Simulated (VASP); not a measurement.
# Fe (Fm-3m) in VASP: notebook

The runs below take Fe through single point, with PBE.

All numbers are computed with VASP 6.6.1; they aren't measurements. Logs are shortened: lines on timing, memory, paths and dates and some standing lists are left out, and cuts for length are marked.

## (1) The cell of the first run

The structure is cubic, space group Fm-3m (No. 225). Conventional cell: a = 3.595 Å, b = 3.595 Å, c = 3.595 Å, α = 90.00°, β = 90.00°, γ = 90.00°. Fe (site symmetry m-3m) has 12 Fe at 2.54 Å within 3.4 Å.

This isn't the form of Fe at room conditions, which is bcc.

## (2) Single point, PBE

Contents of INCAR:

```
SYSTEM = Fe
  PREC = Accurate
  ENCUT = 520
  EDIFF = 1E-6
  ISMEAR = -1
  SIGMA = 0.05
  LREAL = .False.
  LASPH = .True.
  NELM = 80
  ALGO = Normal
  ISIF = 2
  LWAVE = .False.
  LCHARG = .True.
  GGA = PE
  LELF = .True.
  LVHAR = .True.
  NBANDS = 10
```

Contents of KPOINTS:

```
Automatic mesh
0
Gamma
  7 7 7
  0 0 0
```

Contents of POSCAR:

```
Fe
1.0
    0.0000000000      1.7975000000      1.7975000000
    1.7975000000      0.0000000000      1.7975000000
    1.7975000000      1.7975000000      0.0000000000
Fe
1
Direct
    0.0000000000      0.0000000000      0.0000000000
```

Potentials or basis: VASP PAW PBE potentials, release 64 (Fe).

The run is started by

```sh
cat potpaw_PBE.64/Fe/POTCAR > POTCAR
mpirun -np 1 vasp_std > vasp.out
```

OUTCAR:

```text
SYSTEM = Fe
   PREC = Accurate
   ENCUT = 520
   EDIFF = 1E-6
   ISMEAR = -1
   LREAL = .False.
   LASPH = .True.
   NELM = 80
   ISIF = 2
   GGA = PE

 ion  position               nearest neighbor table
   1  0.000  0.000  0.000-

  LATTYP: Found a face centered cubic cell.
 ALAT       =     3.5950000000

  Lattice vectors:

 A1 = (   0.0000000000,   1.7975000000,   1.7975000000)
 A2 = (   1.7975000000,   0.0000000000,   1.7975000000)
 A3 = (   1.7975000000,   1.7975000000,   0.0000000000)

Analysis of symmetry for initial positions (statically):
=====================================================================
 Subroutine PRICEL returns:
 Original cell was already a primitive cell.

 Routine SETGRP: Setting up the symmetry group for a
 face centered cubic supercell.

 Subroutine GETGRP returns: Found 48 space group operations
 (whereof 48 operations were pure point group operations)
 out of a pool of 48 trial point group operations.

The static configuration has the point symmetry O_h .

Analysis of symmetry for dynamics (positions and initial velocities):
=====================================================================
 Subroutine PRICEL returns:
 Original cell was already a primitive cell.

 Routine SETGRP: Setting up the symmetry group for a
 face centered cubic supercell.

 Subroutine GETGRP returns: Found 48 space group operations
 (whereof 48 operations were pure point group operations)
 out of a pool of 48 trial point group operations.

The dynamic configuration has the point symmetry O_h .

 Subroutine INISYM returns: Found 48 space group operations
 (whereof 48 operations are pure point group operations),
 and found     1 'primitive' translations

----------------------------------------------------------------------------------------

                                     Primitive cell

  volume of cell :      11.6155

  direct lattice vectors                    reciprocal lattice vectors
     0.000000000  1.797500000  1.797500000    -0.278164117  0.278164117  0.278164117
     1.797500000  0.000000000  1.797500000     0.278164117 -0.278164117  0.278164117
     1.797500000  1.797500000  0.000000000     0.278164117  0.278164117 -0.278164117

  length of vectors
     2.542048878  2.542048878  2.542048878     0.481794383  0.481794383  0.481794383

  position of ions in fractional coordinates (direct lattice)
     0.000000000  0.000000000  0.000000000

  ion indices of the primitive-cell ions
   primitive index   ion index
                 1           1

----------------------------------------------------------------------------------------

 KPOINTS: Automatic mesh

Automatic generation of k-mesh.
 Grid dimensions read from file:
 generate k-points for:    7    7    7

 Generating k-lattice:

  Cartesian coordinates                     Fractional coordinates (reciprocal lattice)
    -0.039737731  0.039737731  0.039737731     0.142857143  0.000000000  0.000000000
     0.039737731 -0.039737731  0.039737731     0.000000000  0.142857143  0.000000000
     0.039737731  0.039737731 -0.039737731     0.000000000  0.000000000  0.142857143

  Length of vectors
     0.068827769  0.068827769  0.068827769

  Shift w.r.t. Gamma in fractional coordinates (k-lattice)
     0.000000000  0.000000000  0.000000000

 Subroutine IBZKPT returns following result:
 ===========================================

 Found     20 irreducible k-points:

 Following reciprocal coordinates:
            Coordinates               Weight
  0.000000  0.000000  0.000000      1.000000
  0.142857  0.000000  0.000000      8.000000
  0.285714  0.000000  0.000000      8.000000
  0.428571  0.000000  0.000000      8.000000
  0.142857  0.142857  0.000000      6.000000
  0.285714  0.142857  0.000000     24.000000
[... 12 lines left out ...]
 -0.428571  0.428571  0.142857     24.000000
 -0.285714  0.428571  0.142857     24.000000
   k-points           NKPTS =     20   k-points in BZ     NKDIM =     20   number of bands    NBANDS=     10
   number of dos      NEDOS =    301   number of ions     NIONS =      1
   total plane-waves  NPLWV =   8000
   dimension x,y,z NGX =    20 NGY =   20 NGZ =   20
   dimension x,y,z NGXF=    40 NGYF=   40 NGZF=   40
   ions per type =               1
   NGX,Y,Z   is equivalent  to a cutoff of  13.08, 13.08, 13.08 a.u.
   NGXF,Y,Z  is equivalent  to a cutoff of  26.16, 26.16, 26.16 a.u.
 SYSTEM =  Fe
   PREC   = accura    normal or accurate (medium, high low for compatibility)
   ISTART =      0    job   : 0-new  1-cont  2-samecut
   ICHARG =      2    charge: 1-file 2-atom 10-const
   ISPIN  =      1    spin polarized calculation?
   LNONCOLLINEAR =      F non collinear calculations
   LSORBIT =      F    spin-orbit coupling
   LASPH  =      T    aspherical Exc in radial PAW
   ENCUT  =  520.0 eV  38.22 Ry    6.18 a.u.   4.73  4.73  4.73*2*pi/ulx,y,z
   NELM   =     80;   NELMIN=  2; NELMDL= -5     # of ELM steps
   EDIFF  = 0.1E-05   stopping-criterion for ELM
   LREAL  =      F    real-space projection
   EDIFFG = 0.1E-04   stopping-criterion for IOM
   NSW    =      0    number of steps for IOM
   IBRION =     -1    ionic relax: 0-MD 1-quasi-New 2-CG
   NFREE  =      0    steps in history (QN), initial steepest desc. (CG)
   ISIF   =      2    stress and relaxation
   ISYM   =      2    0-nonsym 1-usesym 2-fastsym
   POTIM  = 0.5000    time-step for ionic-motion
   TEBEG  =    0.0;   TEEND  =   0.0 temperature during run
   PSTRESS=    0.0 pullay stress
   NELECT =       8.0000    total number of electrons
   NUPDOWN=      -1.0000    fix difference up-down
   EMIN   =  10.00;   EMAX   =-10.00  energy-range for DOS
   EFERMI =   0.00;   METHOD = LEGACY
   ISMEAR =    -1;   SIGMA  =   0.05  broadening in eV -4-tet -1-fermi 0-gaus
   EFERMI_NEDOS =   21; number of points for ismear=-14 and -15
   IALGO  =     38    algorithm
   IMIX   =      4    mixing-type and parameters
     AMIX     =   0.40;   BMIX     =  1.00
     AMIX_MAG =   1.60;   BMIX_MAG =  1.00
  volume/ion in A,a.u.               =      11.62        78.39
  Fermi-wavevector in a.u.,A,eV,Ry     =   1.445748  2.732068 28.438724  2.090187
  Thomas-Fermi vector in A             =   2.563895
   LORBIT       =      0    0 simple, 1 ext, 2 COOP (PROOUT), +10 PAW based schemes
   GGA     = PE    functional components
   LHFCALC =     F    Hartree Fock is set to
   AEXX    =    0.0000 exact exchange contribution
   IVDW    =     0    specifies the selected vdW correction
   LEPSILON=     F    determine dielectric tensor
   LRPA    =     F    only Hartree local field effects (RPA)
 non-spin polarized calculation
  energy-cutoff  :      520.00
  volume of cell :       11.62
 maximum number of plane-waves:       331
   NGX =  9   NGY =  9   NGZ =  9

 number of electron       8.0000001 magnetization

 Free energy of the ion-electron system (eV)
  ---------------------------------------------------
  ext. energy  EPLUGINS =         0.00000000
  ---------------------------------------------------
  free energy    TOTEN  =        -7.92678368 eV

  energy without entropy =       -7.89599941  energy(sigma->0) =       -7.91139155

 E-fermi :   5.3909     XC(G=0): -13.0461

 val. band max:        5.3711540398   @ k =   0.0000   0.0000   0.0000
 cond. band min:       5.4217718653   @ k =   0.4286   0.2857   0.0000
 fundamental gap:      0.0506178255
 Fermi energy:         5.3908799501

 k-point     1 :       0.0000    0.0000    0.0000
  band No.  band energies     occupation
      1      -2.6512      2.00000
      2       4.0896      2.00000
      3       4.0896      2.00000
      4       4.0896      2.00000
      5       5.3712      1.19474
      6       5.3712      1.19474
      7      27.7240      0.00000
      8      32.3307      0.00000
      9      32.3307      0.00000
     10      32.3307      0.00000

 k-point     2 :       0.1429    0.0000    0.0000
  band No.  band energies     occupation
      1      -1.8839      2.00000
      2       3.8575      2.00000
      3       4.2610      2.00000
      4       4.2610      2.00000
      5       5.3140      1.64608
      6       5.3140      1.64608
      7      25.1871      0.00000
      8      28.8894      0.00000
      9      31.4500      0.00000
     10      31.4500      0.00000

 k-point     3 :       0.2857    0.0000    0.0000
  band No.  band energies     occupation
      1       0.0181      2.00000
      2       3.6835      2.00000
      3       4.2755      2.00000
      4       4.2755      2.00000
      5       5.6183      0.02093
      6       5.6183      0.02093
      7      18.8115      0.00000
      8      27.6582      0.00000
      9      30.5735      0.00000
     10      30.5735      0.00000

 k-point     4 :       0.4286    0.0000    0.0000
  band No.  band energies     occupation
      1       1.2075      2.00000
      2       4.0556      2.00000
      3       4.0556      2.00000
      4       5.1053      1.99341
      5       6.1637      0.00000
      6       6.1637      0.00000
      7      13.6102      0.00000
      8      26.5320      0.00000
      9      30.2038      0.00000
     10      30.2038      0.00000
[... 170 lines left out ...]
 k-point    18 :      -0.4286    0.2857    0.1429
  band No.  band energies     occupation
      1       2.3538      2.00000
      2       2.9724      2.00000
      3       3.6065      2.00000
      4       4.9835      1.99942
      5       6.0656      0.00000
      6       9.3303      0.00000
      7      14.4835      0.00000
      8      20.3351      0.00000
      9      22.3233      0.00000
     10      31.3174      0.00000

 k-point    19 :      -0.4286    0.4286    0.1429
  band No.  band energies     occupation
      1       1.9125      2.00000
      2       2.4524      2.00000
      3       4.3907      2.00000
      4       5.7175      0.00290
      5       6.3142      0.00000
      6       9.8342      0.00000
      7      17.5241      0.00000
      8      17.5264      0.00000
      9      18.9417      0.00000
     10      29.7054      0.00000

 k-point    20 :      -0.2857    0.4286    0.1429
  band No.  band energies     occupation
      1       2.3737      2.00000
      2       2.8608      2.00000
      3       3.6521      2.00000
      4       5.2929      1.75304
      5       6.3111      0.00000
      6      12.9932      0.00000
      7      13.3785      0.00000
      8      16.6680      0.00000
      9      19.7041      0.00000
     10      31.4721      0.00000

------------------------ aborting loop because EDIFF is reached ----------------------------------------

  FORCE on cell =-STRESS in cart. coord.  units (eV):
  Direction    XX          YY          ZZ          XY          YZ          ZX
  --------------------------------------------------------------------------------------
  -------------------------------------------------------------------------------------
  Total       -1.8764974     -1.8764974     -1.8764974      0.0000000      0.0000000      0.0000000
  in kB     -258.8343129   -258.8343129   -258.8343129      0.0000000      0.0000000      0.0000000
  external PRESSURE =    -258.8343129 kB  Pullay stress =       0.0000000 kB

 VOLUME and BASIS-vectors are now :
 -----------------------------------------------------------------------------
  energy-cutoff  :      520.00
  volume of cell :       11.62
      direct lattice vectors                 reciprocal lattice vectors
     0.000000000  1.797500000  1.797500000    -0.278164117  0.278164117  0.278164117
     1.797500000  0.000000000  1.797500000     0.278164117 -0.278164117  0.278164117
     1.797500000  1.797500000  0.000000000     0.278164117  0.278164117 -0.278164117

 POSITION                                       TOTAL-FORCE (eV/Angst)
 -----------------------------------------------------------------------------------
      0.00000      0.00000      0.00000         0.000000      0.000000      0.000000
 -----------------------------------------------------------------------------------
    total drift:                               -0.000000     -0.000000     -0.000000

  FREE ENERGIE OF THE ION-ELECTRON SYSTEM (eV)
  ---------------------------------------------------
  free  energy   TOTEN  =        -7.9267836838 eV

  energy  without entropy=       -7.8959994115  energy(sigma->0) =       -7.91139155
```

Wall time 3.8 s (1 thread of AMD EPYC 9R14 (Zen 4), shared host); peak memory 0.09 GiB.

What came out:

```yaml
Free_energy: -7.9268 eV
Pressure: -25.9 GPa
Band_gap_on_the_k_mesh: zero (bands 4 and 5 overlap by 1.36 eV)
```

Caveat: the k points lie up to 0.43 Å⁻¹ apart, too coarse for converged energies and pressures of a metal; the run has no spin polarisation. Spin polarisation is off, so any magnetic state and its effect on volume and gap are missing.

## (3) Single point, PBE

Contents of INCAR:

```
SYSTEM = Fe
PREC = Accurate
ENCUT = 520
EDIFF = 1E-6
ISMEAR = -1
SIGMA = 0.05
LREAL = .FALSE.
LASPH = .TRUE.
NELM = 80
ALGO = Normal
ISIF = 2
LWAVE = .FALSE.
LCHARG = .TRUE.
GGA = PE
LELF = .TRUE.
LVHAR = .TRUE.
NBANDS = 10
```

Contents of KPOINTS:

```
Automatic mesh
0
G
  13 13 13
  0 0 0
```

POSCAR is that of step 2.

Potentials or basis: VASP PAW PBE potentials, release 64 (Fe).

The run is started by

```sh
cat potpaw_PBE.64/Fe/POTCAR > POTCAR
mpirun -np 1 vasp_std > vasp.out
```

Run time: 7.2 s. Hardware: 1 thread of AMD EPYC 9R14 (Zen 4), shared host; peak memory 0.1 GiB.

It converged, with:

* Free energy: -7.9508 eV
* Pressure: -26.6 GPa
* Band gap on the k mesh: zero (bands 4 and 5 overlap by 1.52 eV)

Levels at points of the mesh, in eV from the Fermi level:
```csv
k point,band 2,band 3,band 4,band 5,band 6,band 7
"(0.00, 0.00, 0.00)",-1.38,-1.38,-1.38,-0.09,-0.09,22.23
```

Caveat: the cell stands under tension; the run has no spin polarisation. Spin polarisation is off, so any magnetic state and its effect on volume and gap are missing.

## (4) Single point, PBE

Contents of INCAR:

```
PREC = Accurate
ENCUT = 520
EDIFF = 1E-7
ISMEAR = -1
SIGMA = 0.05
LREAL = False
LASPH = True
NELM = 80
ALGO = Normal
ISIF = 2
LWAVE = False
LCHARG = False
GGA = PE
NBANDS = 10
```

Contents of KPOINTS:

```
Automatic mesh
0
Gamma
  13 13 13
```

POSCAR is that of step 3.

The run is started by

```sh
cat potpaw_PBE.64/Fe/POTCAR > POTCAR
mpirun -np 1 vasp_std > vasp.out
```

Wall time 7.9 s (1 thread of AMD EPYC 9R14 (Zen 4), shared host); peak memory 0.09 GiB.

It converged, with:

```
Free energy            : -7.9508 eV
Pressure               : -26.6 GPa
Band gap on the k mesh : zero (bands 4 and 5 overlap by 1.52 eV)
```

Levels at points of the mesh, in eV from the Fermi level:
| k point | band 1 | band 2 | band 3 | band 4 | band 5 | band 6 | band 7 | band 8 |
| --- | --- | --- | --- | --- | --- | --- | --- | --- |
| (0.00, 0.00, 0.00) | -8.14 | -1.38 | -1.38 | -1.38 | -0.09 | -0.09 | 22.23 | 26.84 |

Caveat: the cell stands under tension; the run has no spin polarisation. Spin polarisation is off, so any magnetic state and its effect on volume and gap are missing.
